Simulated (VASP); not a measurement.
# As (P4/mmm) in VASP: further runs

As is run at these levels: PBEsol; tasks: single point.

Everything below comes from runs of VASP 6.6.1. Logs are shortened: lines on timing, memory, paths and dates and some standing lists are left out, and cuts for length are marked.

## 1. The cell of the first run

Symmetry: P4/mmm, No. 123, tetragonal system. Conventional cell: a = 2.839 Å, b = 2.839 Å, c = 2.704 Å, α = 90.00°, β = 90.00°, γ = 90.00°. Within 3.6 Å of As (site symmetry 4/mmm) lie 6 As at 2.70 to 2.84 Å.

## 2. Single point, PBEsol (strain +0.050 along x and y, +0.000 along z)

INCAR reads:

```
PREC = Accurate
ENCUT = 500
EDIFF = 1E-6
ISMEAR = 0
SIGMA = 0.15
LREAL = False
LASPH = True
NELM = 120
ALGO = Normal
ISIF = 2
LWAVE = False
LCHARG = False
GGA = PS
NBANDS = 8
GGA_COMPAT = False
```

KPOINTS reads:

```
regular mesh
0
Gamma
  18 18 18
```

POSCAR reads:

```
As
1.0
    2.8388658316      0.0000000000      0.0000000000
    0.0000000000      2.8388658316      0.0000000000
    0.0000000000      0.0000000000      2.7036817444
As
1
Direct
    0.5000000000      0.5000000000      0.5000000000
```

Potentials or basis: VASP PAW PBE potentials, release 64 (As).

The run is started by

```sh
$ cat potpaw_PBE.64/As/POTCAR > POTCAR
$ mpirun -np 1 vasp_std > vasp.out
```

OUTCAR:

```text
PREC = Accurate
   ENCUT = 500
   EDIFF = 1E-6
   ISMEAR = 0
   LREAL = False
   LASPH = True
   NELM = 120
   ISIF = 2
   GGA = PS

 ion  position               nearest neighbor table
   1  0.500  0.500  0.500-

  LATTYP: Found a simple tetragonal cell.
 ALAT       =     2.8388658316
 C/A-ratio  =     0.9523809524

  Lattice vectors:

 A1 = (   2.8388658316,   0.0000000000,   0.0000000000)
 A2 = (   0.0000000000,   2.8388658316,   0.0000000000)
 A3 = (   0.0000000000,   0.0000000000,   2.7036817444)

Analysis of symmetry for initial positions (statically):
=====================================================================
 Subroutine PRICEL returns:
 Original cell was already a primitive cell.

 Routine SETGRP: Setting up the symmetry group for a
 simple tetragonal supercell.

 Subroutine GETGRP returns: Found 16 space group operations
 (whereof 16 operations were pure point group operations)
 out of a pool of 16 trial point group operations.

The static configuration has the point symmetry D_4h.

Analysis of symmetry for dynamics (positions and initial velocities):
=====================================================================
 Subroutine PRICEL returns:
 Original cell was already a primitive cell.

 Routine SETGRP: Setting up the symmetry group for a
 simple tetragonal supercell.

 Subroutine GETGRP returns: Found 16 space group operations
 (whereof 16 operations were pure point group operations)
 out of a pool of 16 trial point group operations.

The dynamic configuration has the point symmetry D_4h.

 Subroutine INISYM returns: Found 16 space group operations
 (whereof 16 operations are pure point group operations),
 and found     1 'primitive' translations

----------------------------------------------------------------------------------------

                                     Primitive cell

  volume of cell :      21.7894

  direct lattice vectors                    reciprocal lattice vectors
     2.838865832  0.000000000  0.000000000     0.352253350  0.000000000  0.000000000
     0.000000000  2.838865832  0.000000000     0.000000000  0.352253350  0.000000000
     0.000000000  0.000000000  2.703681744     0.000000000  0.000000000  0.369866018

  length of vectors
     2.838865832  2.838865832  2.703681744     0.352253350  0.352253350  0.369866018

  position of ions in fractional coordinates (direct lattice)
     0.500000000  0.500000000  0.500000000

  ion indices of the primitive-cell ions
   primitive index   ion index
                 1           1

----------------------------------------------------------------------------------------

 KPOINTS: regular mesh

Automatic generation of k-mesh.
 Grid dimensions read from file:
 generate k-points for:   18   18   18

 Generating k-lattice:

  Cartesian coordinates                     Fractional coordinates (reciprocal lattice)
     0.019569631  0.000000000  0.000000000     0.055555556  0.000000000  0.000000000
     0.000000000  0.019569631  0.000000000     0.000000000  0.055555556  0.000000000
     0.000000000  0.000000000  0.020548112     0.000000000  0.000000000  0.055555556

  Length of vectors
     0.019569631  0.019569631  0.020548112

  Shift w.r.t. Gamma in fractional coordinates (k-lattice)
     0.000000000  0.000000000  0.000000000

 Subroutine IBZKPT returns following result:
 ===========================================

 Found    550 irreducible k-points:

 Following reciprocal coordinates:
            Coordinates               Weight
  0.000000  0.000000  0.000000      1.000000
  0.055556  0.000000  0.000000      4.000000
  0.111111  0.000000  0.000000      4.000000
  0.166667  0.000000  0.000000      4.000000
  0.222222  0.000000  0.000000      4.000000
  0.277778  0.000000  0.000000      4.000000
[... 16 lines left out ...]
  0.277778  0.111111  0.000000      8.000000
  0.333333  0.111111  0.000000      8.000000
 [... further k-points ...]
   k-points           NKPTS =    550   k-points in BZ     NKDIM =    550   number of bands    NBANDS=      8
   number of dos      NEDOS =    301   number of ions     NIONS =      1
   total plane-waves  NPLWV =  11520
   dimension x,y,z NGX =    24 NGY =   24 NGZ =   20
   dimension x,y,z NGXF=    48 NGYF=   48 NGZF=   40
   ions per type =               1
   NGX,Y,Z   is equivalent  to a cutoff of  14.05, 14.05, 12.30 a.u.
   NGXF,Y,Z  is equivalent  to a cutoff of  28.11, 28.11, 24.60 a.u.
 SYSTEM =  unknown system
   PREC   = accura    normal or accurate (medium, high low for compatibility)
   ISTART =      0    job   : 0-new  1-cont  2-samecut
   ICHARG =      2    charge: 1-file 2-atom 10-const
   ISPIN  =      1    spin polarized calculation?
   LNONCOLLINEAR =      F non collinear calculations
   LSORBIT =      F    spin-orbit coupling
   LASPH  =      T    aspherical Exc in radial PAW
   ENCUT  =  500.0 eV  36.75 Ry    6.06 a.u.   5.18  5.18  4.93*2*pi/ulx,y,z
   NELM   =    120;   NELMIN=  2; NELMDL= -5     # of ELM steps
   EDIFF  = 0.1E-05   stopping-criterion for ELM
   LREAL  =      F    real-space projection
   EDIFFG = 0.1E-04   stopping-criterion for IOM
   NSW    =      0    number of steps for IOM
   IBRION =     -1    ionic relax: 0-MD 1-quasi-New 2-CG
   NFREE  =      0    steps in history (QN), initial steepest desc. (CG)
   ISIF   =      2    stress and relaxation
   ISYM   =      2    0-nonsym 1-usesym 2-fastsym
   POTIM  = 0.5000    time-step for ionic-motion
   TEBEG  =    0.0;   TEEND  =   0.0 temperature during run
   PSTRESS=    0.0 pullay stress
   NELECT =       5.0000    total number of electrons
   NUPDOWN=      -1.0000    fix difference up-down
   EMIN   =  10.00;   EMAX   =-10.00  energy-range for DOS
   EFERMI =   0.00;   METHOD = LEGACY
   ISMEAR =     0;   SIGMA  =   0.15  broadening in eV -4-tet -1-fermi 0-gaus
   EFERMI_NEDOS =   21; number of points for ismear=-14 and -15
   IALGO  =     38    algorithm
   IMIX   =      4    mixing-type and parameters
     AMIX     =   0.40;   BMIX     =  1.00
     AMIX_MAG =   1.60;   BMIX_MAG =  1.00
  volume/ion in A,a.u.               =      21.79       147.04
  Fermi-wavevector in a.u.,A,eV,Ry     =   1.002266  1.894008 13.667562  1.004537
  Thomas-Fermi vector in A             =   2.134742
   LORBIT       =      0    0 simple, 1 ext, 2 COOP (PROOUT), +10 PAW based schemes
[... 43 lines left out ...]
  band No.  band energies     occupation
      1      -9.3869      2.00000
      2       7.3587      0.00000
      3       8.0490      0.00000
      4       9.6089      0.00000
      5      12.9435      0.00000
      6      13.5927      0.00000
      7      14.9552      0.00000
      8      26.6152      0.00000

 k-point     3 :       0.1111    0.0000    0.0000
  band No.  band energies     occupation
      1      -9.2416      2.00000
      2       6.0073      0.00000
      3       8.1719      0.00000
      4       9.7305      0.00000
      5      13.0939      0.00000
      6      14.6802      0.00000
      7      15.6253      0.00000
      8      25.1038      0.00000

 k-point     4 :       0.1667    0.0000    0.0000
  band No.  band energies     occupation
      1      -9.0034      2.00000
      2       4.5078      1.96966
      3       8.3696      0.00000
      4       9.9260      0.00000
      5      13.3283      0.00000
      6      15.1056      0.00000
      7      17.3566      0.00000
      8      23.6215      0.00000

 k-point     5 :       0.2222    0.0000    0.0000
  band No.  band energies     occupation
      1      -8.6797      2.00000
      2       3.0412      2.00000
      3       8.6302      0.00000
      4      10.1834      0.00000
      5      13.6469      0.00000
      6      15.4774      0.00000
      7      19.2457      0.00000
      8      22.2496      0.00000

 k-point     6 :       0.2778    0.0000    0.0000
  band No.  band energies     occupation
      1      -8.2843      2.00000
      2       1.6792      2.00000
      3       8.9343      0.00000
      4      10.4831      0.00000
      5      14.0394      0.00000
      6      15.9184      0.00000
      7      20.6662      0.00000
      8      21.0264      0.00000

 k-point     7 :       0.3333    0.0000    0.0000
  band No.  band energies     occupation
      1      -7.8432      2.00000
      2       0.4721      2.00000
      3       9.2520      0.00000
      4      10.7956      0.00000
      5      14.4834      0.00000
      6      16.4368      0.00000
      7      19.9894      0.00000
      8      20.7568      0.00000

 k-point     8 :       0.3889    0.0000    0.0000
  band No.  band energies     occupation
      1      -7.4055      2.00000
      2      -0.5188      2.00000
      3       9.5410      0.00000
      4      11.0790      0.00000
      5      14.9333      0.00000
      6      17.0249      0.00000
      7      19.1845      0.00000
      8      20.0340      0.00000

 k-point     9 :       0.4444    0.0000    0.0000
  band No.  band energies     occupation
      1      -7.0588      2.00000
      2      -1.1995      2.00000
      3       9.7482      0.00000
      4      11.2817      0.00000
      5      15.2994      0.00000
      6      17.6655      0.00000
      7      18.6671      0.00000
      8      19.2063      0.00000

 k-point    10 :       0.5000    0.0000    0.0000
  band No.  band energies     occupation
      1      -6.9216      2.00000
      2      -1.4484      2.00000
      3       9.8244      0.00000
      4      11.3560      0.00000
      5      15.4475      0.00000
      6      18.2065      0.00000
      7      18.4875      0.00000
      8      18.5939      0.00000
[... 78 lines left out ...]
 k-point    18 :       0.4444    0.0556    0.0000
  band No.  band energies     occupation
      1      -7.0101      2.00000
      2      -1.1524      2.00000
      3       9.2046      0.00000
      4      11.3211      0.00000
      5      15.7935      0.00000
      6      16.7000      0.00000
      7      18.4848      0.00000
      8      20.2864      0.00000

 k-point    19 :       0.5000    0.0556    0.0000
  band No.  band energies     occupation
      1      -6.8729      2.00000
      2      -1.4012      2.00000
      3       9.2888      0.00000
      4      11.3952      0.00000
      5      15.9443      0.00000
      6      16.5931      0.00000
      7      18.7733      0.00000
      8      19.8186      0.00000

 k-point    20 :       0.1111    0.1111    0.0000
  band No.  band energies     occupation
      1      -9.0476      2.00000
      2       6.1145      0.00000
      3       6.2556      0.00000
      4       9.8929      0.00000
      5      14.6712      0.00000
      6      15.4680      0.00000
      7      15.9205      0.00000
      8      22.7411      0.00000

 k-point    21 :       0.1667    0.1111    0.0000
  band No.  band energies     occupation
      1      -8.8094      2.00000
      2       4.6858      1.37378
      3       6.4037      0.00000
      4      10.0877      0.00000
      5      14.9732      0.00000
      6      15.9073      0.00000
      7      17.4112      0.00000
      8      21.4119      0.00000

 k-point    22 :       0.2222    0.1111    0.0000
  band No.  band energies     occupation
      1      -8.4857      2.00000
      2       3.2235      2.00000
      3       6.6883      0.00000
      4      10.3442      0.00000
      5      15.2891      0.00000
      6      16.1237      0.00000
      7      18.7560      0.00000
      8      20.7969      0.00000

 k-point    23 :       0.2778    0.1111    0.0000
  band No.  band energies     occupation
      1      -8.0904      2.00000
      2       1.8638      2.00000
      3       7.0278      0.00000
      4      10.6427      0.00000
      5      15.6606      0.00000
      6      16.2200      0.00000
      7      18.5725      0.00000
      8      21.8410      0.00000

 k-point    24 :       0.3333    0.1111    0.0000
  band No.  band energies     occupation
      1      -7.6493      2.00000
      2       0.6581      2.00000
      3       7.3921      0.00000
      4      10.9537      0.00000
      5      15.9762      0.00000
      6      16.0716      0.00000
      7      18.3607      0.00000
      8      21.7637      0.00000

 [... further k-points ...]

------------------------ aborting loop because EDIFF is reached ----------------------------------------

  FORCE on cell =-STRESS in cart. coord.  units (eV):
  Direction    XX          YY          ZZ          XY          YZ          ZX
  --------------------------------------------------------------------------------------
  -------------------------------------------------------------------------------------
  Total       -1.3259500     -1.3259500     -0.3441778      0.0000000      0.0000000     -0.0000000
  in kB      -97.4972620    -97.4972620    -25.3074373      0.0000000      0.0000000     -0.0000000
  external PRESSURE =     -73.4339871 kB  Pullay stress =       0.0000000 kB

 VOLUME and BASIS-vectors are now :
 -----------------------------------------------------------------------------
  energy-cutoff  :      500.00
  volume of cell :       21.79
      direct lattice vectors                 reciprocal lattice vectors
     2.838865832  0.000000000  0.000000000     0.352253350  0.000000000  0.000000000
     0.000000000  2.838865832  0.000000000     0.000000000  0.352253350  0.000000000
     0.000000000  0.000000000  2.703681744     0.000000000  0.000000000  0.369866018

 POSITION                                       TOTAL-FORCE (eV/Angst)
 -----------------------------------------------------------------------------------
      1.41943      1.41943      1.35184         0.000000      0.000000      0.000000
 -----------------------------------------------------------------------------------
    total drift:                                0.000000     -0.000000     -0.000000

  FREE ENERGIE OF THE ION-ELECTRON SYSTEM (eV)
  ---------------------------------------------------
  free  energy   TOTEN  =        -4.9616949949 eV

  energy  without entropy=       -4.9558978947  energy(sigma->0) =       -4.95879644
```

It took 34 s on 1 thread of Intel Xeon (Emerald Rapids), shared host; peak memory 0.2 GiB.

Results:

```
Free energy            : -4.9617 eV
Pressure               : -7.3 GPa
Band gap on the k mesh : zero (an odd number of electrons rules out a gap without spin polarisation)
```

Caveat: the cell differs from its parent crystal (strain +0.050 along x and y, +0.000 along z); the stress differs along the axes, from -10 to -3 GPa; the PAW data sets were made with another functional, which shifts forces and pressure a little; an odd number of electrons without spin polarisation forces a metal; a magnetic or distorted state may lie lower.

## 3. Single point, PBEsol (strain +0.000 along x and y, +0.050 along z)

INCAR reads:

```
SYSTEM = As
PREC = Accurate
ENCUT = 500
EDIFF = 1E-6
ISMEAR = 0
SIGMA = 0.15
LREAL = .False.
LASPH = .True.
NELM = 120
ALGO = Normal
ISIF = 2
LWAVE = .False.
LCHARG = .False.
GGA = PS
NBANDS = 8
GGA_COMPAT = .False.
```

KPOINTS reads:

```
regular mesh
0
Gamma
  18 18 18
  0 0 0
```

POSCAR reads:

```
As
1.0
    2.7036817444      0.0000000000      0.0000000000
    0.0000000000      2.7036817444      0.0000000000
    0.0000000000      0.0000000000      2.8388658316
As
1
Direct
    0.5000000000      0.5000000000      0.5000000000
```

Potentials or basis: VASP PAW PBE potentials, release 64 (As).

The run is started by

```sh
$ cat potpaw_PBE.64/As/POTCAR > POTCAR
$ mpirun -np 1 vasp_std > vasp.out
```

It took 43 s on 1 thread of Intel Xeon (Emerald Rapids), shared host; peak memory 0.19 GiB.

The run converged. Its results:

| Property | Result |
| --- | --- |
| Free energy | -5.0049 eV |
| Pressure | -4.5 GPa |
| Band gap on the k mesh | zero (an odd number of electrons rules out a gap without spin polarisation) |

Stress tensor (GPa, compression positive):
```
-2.50  0.00  0.00
 0.00 -2.50  0.00
 0.00  0.00 -8.37
```

Levels at points of the mesh, in eV from the Fermi level:
| k point | band 1 | band 2 | band 3 | band 4 | band 5 | band 6 |
| --- | --- | --- | --- | --- | --- | --- |
| (0.00, 0.00, 0.00) | -14.60 | 2.92 | 4.47 | 4.47 | 7.78 | 8.80 |
| (0.50, 0.00, 0.00) | -11.41 | -6.66 | 5.25 | 6.78 | 10.91 | 13.24 |
| (0.50, 0.50, 0.00) | -8.07 | -3.96 | -3.96 | 2.69 | 7.44 | 15.60 |
| (0.00, 0.00, 0.50) | -12.11 | -6.52 | 6.26 | 6.26 | 11.00 | 14.23 |
| (0.50, 0.00, 0.50) | -8.85 | -4.49 | -3.72 | 2.57 | 8.43 | 16.11 |
| (0.50, 0.50, 0.50) | -5.27 | -2.02 | -2.02 | -1.17 | 5.63 | 6.14 |

Caveat: the cell differs from its parent crystal (strain +0.000 along x and y, +0.050 along z); the stress differs along the axes, from -8 to -2 GPa; the PAW data sets were made with another functional, which shifts forces and pressure a little; an odd number of electrons without spin polarisation forces a metal; a magnetic or distorted state may lie lower.

## 4. Single point, PBEsol (strain +0.000 along x and y, -0.050 along z)

INCAR reads:

```
SYSTEM = As
PREC = Accurate
ENCUT = 500
EDIFF = 1E-6
ISMEAR = 0
SIGMA = 0.15
LREAL = .FALSE.
LASPH = .TRUE.
NELM = 120
ALGO = Normal
ISIF = 2
LWAVE = .FALSE.
LCHARG = .FALSE.
GGA = PS
NBANDS = 8
GGA_COMPAT = .FALSE.
```

KPOINTS reads:

```
regular mesh
0
G
  18 18 18
  0 0 0
```

POSCAR: that of step 3 with these lines changed.

```diff
@@ -4,3 +4,3 @@
     0.0000000000      2.7036817444      0.0000000000
-    0.0000000000      0.0000000000      2.8388658316
+    0.0000000000      0.0000000000      2.5684976572
 As
```

The run is started by

```sh
$ cat potpaw_PBE.64/As/POTCAR > POTCAR
$ mpirun -np 1 vasp_std > vasp.out
```

Run time: 36 s. Hardware: 1 thread of Intel Xeon 8481C, shared host; peak memory 0.18 GiB.

It converged, with:

```
Free energy            : -5.0031 eV
Pressure               : 4.3 GPa
Band gap on the k mesh : zero (an odd number of electrons rules out a gap without spin polarisation)
```

Stress tensor (GPa, compression positive):
```
 0.40  0.00  0.00
 0.00  0.40  0.00
 0.00  0.00 12.21
```

Levels at points of the mesh, in eV from the Fermi level:
| k point | band 1 | band 2 | band 3 | band 4 | band 5 | band 6 | band 7 |
| --- | --- | --- | --- | --- | --- | --- | --- |
| (0.00, 0.00, 0.00) | -15.52 | 3.69 | 3.69 | 5.61 | 8.10 | 8.54 | 11.29 |
| (0.50, 0.00, 0.00) | -12.41 | -7.39 | 5.98 | 7.89 | 11.17 | 14.29 | 14.34 |
| (0.50, 0.50, 0.00) | -9.19 | -4.71 | -4.71 | 2.04 | 10.05 | 17.50 | 18.88 |
| (0.00, 0.00, 0.50) | -11.53 | -7.51 | 6.65 | 6.65 | 11.43 | 13.67 | 14.33 |
| (0.50, 0.00, 0.50) | -8.22 | -4.93 | -4.05 | 2.22 | 8.81 | 16.90 | 16.97 |
| (0.50, 0.50, 0.50) | -4.54 | -2.58 | -1.61 | -1.61 | 5.61 | 5.61 | 6.17 |

Caveat: the cell differs from its parent crystal (strain +0.000 along x and y, -0.050 along z); the stress differs along the axes, from 0 to 12 GPa; the PAW data sets were made with another functional, which shifts forces and pressure a little; an odd number of electrons without spin polarisation forces a metal; a magnetic or distorted state may lie lower.

## 5. The runs side by side

| cell | gap on the mesh (eV) | pressure (GPa) |
| --- | --- | --- |
| a = 2.839, b = 2.839, c = 2.704 Å, 1 atom | none | -7.3 |
| a = 2.704, b = 2.704, c = 2.839 Å, 1 atom | none | -4.5 |
| a = 2.704, b = 2.704, c = 2.568 Å, 1 atom | none | 4.3 |

Alike in all rows: task single point; level PBEsol; potentials or basis VASP PAW PBE potentials, release 64 (As); no spin polarisation; k mesh 18 × 18 × 18; cutoff (eV) 500; smearing gaussian 0.15 eV.

Caveats: the PAW data sets were made with another functional, which shifts forces and pressure a little; an odd number of electrons without spin polarisation forces a metal; a magnetic or distorted state may lie lower; the stress differs along the axes, from -10 to -3 GPa (at least some runs); the stress differs along the axes, from -8 to -2 GPa (at least some runs); the stress differs along the axes, from 0 to 12 GPa (at least some runs).

Absolute energies hang on the potentials; compare differences alone.
